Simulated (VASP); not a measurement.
# Yb (Pm-3m) in VASP: further runs, part 2 of 2

VASP 6.6.1. The steps go on from the part before.

## (4) Single point, HSE06

Contents of POSCAR:

```
Yb
1.0
    3.3895682855      0.0000000000      0.0000000000
    0.0000000000      3.3895682855      0.0000000000
    0.0000000000      0.0000000000      3.3895682855
Yb
1
Direct
    0.0000000000      0.0000000000      0.0000000000
```

Contents of INCAR.step1:

```
SYSTEM = Yb
ALGO = Normal ; EDIFF = 1E-5
ENCUT = 520 ; GGA = PE
ISIF = 2 ; ISMEAR = -1
LASPH = .True. ; LREAL = .False.
LWAVE = .True. ; NBANDS = 18
NELM = 100 ; PREC = Accurate
SIGMA = 0.1
```

Contents of INCAR.step2:

```
SYSTEM = Yb
ALGO = Normal ; EDIFF = 1E-6
ENCUT = 520 ; GGA = PE
HFSCREEN = 0.2079 ; ISIF = 2
ISMEAR = -1 ; ISTART = 1
LASPH = .True. ; LCHARG = .True.
LELF = .True. ; LHFCALC = .True.
LREAL = .False. ; LVHAR = .True.
LWAVE = .False. ; NBANDS = 18
NELM = 100 ; PREC = Accurate
PRECFOCK = Normal ; SIGMA = 0.1
```

Contents of KPOINTS:

```
k-points
0
Gamma
  5 5 5
  0 0 0
```

Potentials or basis: VASP PAW PBE potentials, release 64 (Yb).

Command:

```bash
$ cat potpaw_PBE.64/Yb/POTCAR > POTCAR
$ cp INCAR.step1 INCAR
$ mpirun -np 1 vasp_std > vasp.out
$ cp INCAR.step2 INCAR
$ mpirun -np 1 vasp_std > vasp.out
```

OUTCAR:

```text
SYSTEM = Yb
   EDIFF = 1E-6
   ENCUT = 520
   GGA = PE
   HFSCREEN = 0.2079
   ISIF = 2
   ISMEAR = -1
   ISTART = 1
   LASPH = .True.
   LHFCALC = .True.
   LREAL = .False.
   NELM = 100
   PREC = Accurate
   PRECFOCK = Normal

 ion  position               nearest neighbor table
   1  0.000  0.000  0.000-

  LATTYP: Found a simple cubic cell.
 ALAT       =     3.3895682855

  Lattice vectors:

 A1 = (   3.3895682855,   0.0000000000,   0.0000000000)
 A2 = (   0.0000000000,   3.3895682855,   0.0000000000)
 A3 = (   0.0000000000,   0.0000000000,   3.3895682855)

Analysis of symmetry for initial positions (statically):
=====================================================================
 Subroutine PRICEL returns:
 Original cell was already a primitive cell.

 Routine SETGRP: Setting up the symmetry group for a
 simple cubic supercell.

 Subroutine GETGRP returns: Found 48 space group operations
 (whereof 48 operations were pure point group operations)
 out of a pool of 48 trial point group operations.

The static configuration has the point symmetry O_h .

Analysis of symmetry for dynamics (positions and initial velocities):
=====================================================================
 Subroutine PRICEL returns:
 Original cell was already a primitive cell.

 Routine SETGRP: Setting up the symmetry group for a
 simple cubic supercell.

 Subroutine GETGRP returns: Found 48 space group operations
 (whereof 48 operations were pure point group operations)
 out of a pool of 48 trial point group operations.

The dynamic configuration has the point symmetry O_h .

 Subroutine INISYM returns: Found 48 space group operations
 (whereof 48 operations are pure point group operations),
 and found     1 'primitive' translations

----------------------------------------------------------------------------------------

                                     Primitive cell

  volume of cell :      38.9433

  direct lattice vectors                    reciprocal lattice vectors
     3.389568286  0.000000000  0.000000000     0.295022822  0.000000000  0.000000000
     0.000000000  3.389568286  0.000000000     0.000000000  0.295022822  0.000000000
     0.000000000  0.000000000  3.389568286     0.000000000  0.000000000  0.295022822

  length of vectors
     3.389568286  3.389568286  3.389568286     0.295022822  0.295022822  0.295022822

  position of ions in fractional coordinates (direct lattice)
     0.000000000  0.000000000  0.000000000

  ion indices of the primitive-cell ions
   primitive index   ion index
                 1           1

----------------------------------------------------------------------------------------

 KPOINTS: k-points

Automatic generation of k-mesh.
 Grid dimensions read from file:
 generate k-points for:    5    5    5

 Generating k-lattice:

  Cartesian coordinates                     Fractional coordinates (reciprocal lattice)
     0.059004564  0.000000000  0.000000000     0.200000000  0.000000000  0.000000000
     0.000000000  0.059004564  0.000000000     0.000000000  0.200000000  0.000000000
     0.000000000  0.000000000  0.059004564     0.000000000  0.000000000  0.200000000

  Length of vectors
     0.059004564  0.059004564  0.059004564

  Shift w.r.t. Gamma in fractional coordinates (k-lattice)
     0.000000000  0.000000000  0.000000000

 Subroutine IBZKPT returns following result:
 ===========================================

 Found     10 irreducible k-points:

 Following reciprocal coordinates:
            Coordinates               Weight
  0.000000  0.000000  0.000000      1.000000
  0.200000  0.000000  0.000000      6.000000
  0.400000  0.000000  0.000000      6.000000
  0.200000  0.200000  0.000000     12.000000
  0.400000  0.200000  0.000000     24.000000
  0.400000  0.400000  0.000000     12.000000
  0.200000  0.200000  0.200000      8.000000
  0.400000  0.200000  0.200000     24.000000
  0.400000  0.400000  0.200000     24.000000
  0.400000  0.400000  0.400000      8.000000
   k-points           NKPTS =     10   k-points in BZ     NKDIM =    125   number of bands    NBANDS=     18
   number of dos      NEDOS =    301   number of ions     NIONS =      1
   total plane-waves  NPLWV =  21952
   dimension x,y,z NGX =    28 NGY =   28 NGZ =   28
   dimension x,y,z NGXF=    56 NGYF=   56 NGZF=   56
   ions per type =               1
   NGX,Y,Z   is equivalent  to a cutoff of  13.73, 13.73, 13.73 a.u.
   NGXF,Y,Z  is equivalent  to a cutoff of  27.47, 27.47, 27.47 a.u.
 SYSTEM =  Yb
   PREC   = accura    normal or accurate (medium, high low for compatibility)
   ISTART =      1    job   : 0-new  1-cont  2-samecut
   ICHARG =      0    charge: 1-file 2-atom 10-const
   ISPIN  =      1    spin polarized calculation?
   LNONCOLLINEAR =      F non collinear calculations
   LSORBIT =      F    spin-orbit coupling
   LASPH  =      T    aspherical Exc in radial PAW
   ENCUT  =  520.0 eV  38.22 Ry    6.18 a.u.   6.30  6.30  6.30*2*pi/ulx,y,z
   NELM   =    100;   NELMIN=  2; NELMDL=  0     # of ELM steps
   EDIFF  = 0.1E-05   stopping-criterion for ELM
   LREAL  =      F    real-space projection
   EDIFFG = 0.1E-04   stopping-criterion for IOM
   NSW    =      0    number of steps for IOM
   IBRION =     -1    ionic relax: 0-MD 1-quasi-New 2-CG
   NFREE  =      0    steps in history (QN), initial steepest desc. (CG)
   ISIF   =      2    stress and relaxation
   ISYM   =      3    0-nonsym 1-usesym 2-fastsym
   POTIM  = 0.5000    time-step for ionic-motion
   TEBEG  =    0.0;   TEEND  =   0.0 temperature during run
   PSTRESS=    0.0 pullay stress
   NELECT =      24.0000    total number of electrons
   NUPDOWN=      -1.0000    fix difference up-down
   EMIN   =  10.00;   EMAX   =-10.00  energy-range for DOS
   EFERMI =   0.00;   METHOD = LEGACY
   ISMEAR =    -1;   SIGMA  =   0.10  broadening in eV -4-tet -1-fermi 0-gaus
   EFERMI_NEDOS =   21; number of points for ismear=-14 and -15
   IALGO  =     38    algorithm
   IMIX   =      1    mixing-type and parameters
     AMIX     =   0.40;   BMIX     =  1.00
     AMIX_MAG =   1.60;   BMIX_MAG =  1.00
  volume/ion in A,a.u.               =      38.94       262.80
  Fermi-wavevector in a.u.,A,eV,Ry     =   1.393160  2.632690 26.407460  1.940894
  Thomas-Fermi vector in A             =   2.516833
   LORBIT       =      0    0 simple, 1 ext, 2 COOP (PROOUT), +10 PAW based schemes
   GGA     = PE    functional components
   LHFCALC =     T    Hartree Fock is set to
   PRECFOCK=normal    Normal, Fast or Accurate (Low or Medium for compatibility)
   ENCUT4O =  -1.0   cutoff for four orbital integrals eV
   NKREDX  =     1    reduce k-point grid by
   NKREDY  =     1    reduce k-point grid by
   NKREDZ  =     1    reduce k-point grid by
   AEXX    =    0.2500 exact exchange contribution
   HFSCREEN=    0.2079 screening length (either q_TF or 0.3 A-1)
   HFSCREENC=   0.2079 screening length for correlation (either q_TF or 0.3 A-1)
   ENCUTFOCK=  -1.0 apply spherical cutoff to Coloumb kernel
   IVDW    =     0    specifies the selected vdW correction
   LEPSILON=     F    determine dielectric tensor
   LRPA    =     F    only Hartree local field effects (RPA)
 non-spin polarized calculation
  energy-cutoff  :      520.00
  volume of cell :       38.94
 maximum number of plane-waves:      1059
 NGX is ok and might be reduce to    28
  NGX = 20; NGY = 20; NGZ = 20

 number of electron      24.0000001 magnetization

 Free energy of the ion-electron system (eV)
  ---------------------------------------------------
  ext. energy  EPLUGINS =         0.00000000
  ---------------------------------------------------
  free energy    TOTEN  =        -4.30217321 eV

  energy without entropy =       -4.27122810  energy(sigma->0) =       -4.28670065

 E-fermi :   1.5112     XC(G=0):  -7.4734

 val. band max:        0.7227280222   @ k =   0.4000   0.4000   0.2000
 cond. band min:       1.5572126982   @ k =   0.4000   0.4000   0.4000
 fundamental gap:      0.8344846760
 Fermi energy:         1.5112212668

 k-point     1 :       0.0000    0.0000    0.0000
  band No.  band energies     occupation
      1     -52.9299      2.00000
      2     -23.9456      2.00000
      3     -23.9456      2.00000
      4     -23.9456      2.00000
      5      -4.2830      2.00000
      6      -0.5311      2.00000
[... 10 lines left out ...]
     17       9.0135      0.00000
     18      11.6099      0.00000
[... 172 lines left out ...]
      2     -24.2748      2.00000
      3     -24.2669      2.00000
      4     -24.2669      2.00000
      5      -0.6062      2.00000
      6      -0.5524      2.00000
[... 10 lines left out ...]
     17       7.5861      0.00000
     18       8.5201      0.00000

------------------------ aborting loop because EDIFF is reached ----------------------------------------

  FORCE on cell =-STRESS in cart. coord.  units (eV):
  Direction    XX          YY          ZZ          XY          YZ          ZX
  --------------------------------------------------------------------------------------
  -------------------------------------------------------------------------------------
  Total       -0.2206358     -0.2206358     -0.2206358      0.0000000      0.0000000     -0.0000000
  in kB       -9.0772320     -9.0772320     -9.0772320      0.0000000      0.0000000     -0.0000000
  external PRESSURE =      -9.0772320 kB  Pullay stress =       0.0000000 kB

 VOLUME and BASIS-vectors are now :
 -----------------------------------------------------------------------------
  energy-cutoff  :      520.00
  volume of cell :       38.94
      direct lattice vectors                 reciprocal lattice vectors
     3.389568286  0.000000000  0.000000000     0.295022822  0.000000000  0.000000000
     0.000000000  3.389568286  0.000000000     0.000000000  0.295022822  0.000000000
     0.000000000  0.000000000  3.389568286     0.000000000  0.000000000  0.295022822

 POSITION                                       TOTAL-FORCE (eV/Angst)
 -----------------------------------------------------------------------------------
      0.00000      0.00000      0.00000         0.000000      0.000000      0.000000
 -----------------------------------------------------------------------------------
    total drift:                                0.000004      0.000001     -0.000005

  FREE ENERGIE OF THE ION-ELECTRON SYSTEM (eV)
  ---------------------------------------------------
  free  energy   TOTEN  =        -4.3021732057 eV

  energy  without entropy=       -4.2712280956  energy(sigma->0) =       -4.28670065
```

Wall time 23 min (1 thread of Intel Xeon 6975P-C, shared host); peak memory 0.27 GiB.

Results:

* Free energy: -4.3022 eV
* Pressure: -0.9 GPa

Caveat: the k points lie up to 0.37 Å⁻¹ apart; the PAW data sets were made with another functional, which shifts forces and pressure a little; spin-orbit coupling is left out, which moves the levels of the heavy elements. Spin polarisation is off, so any magnetic state and its effect on volume and gap are missing.
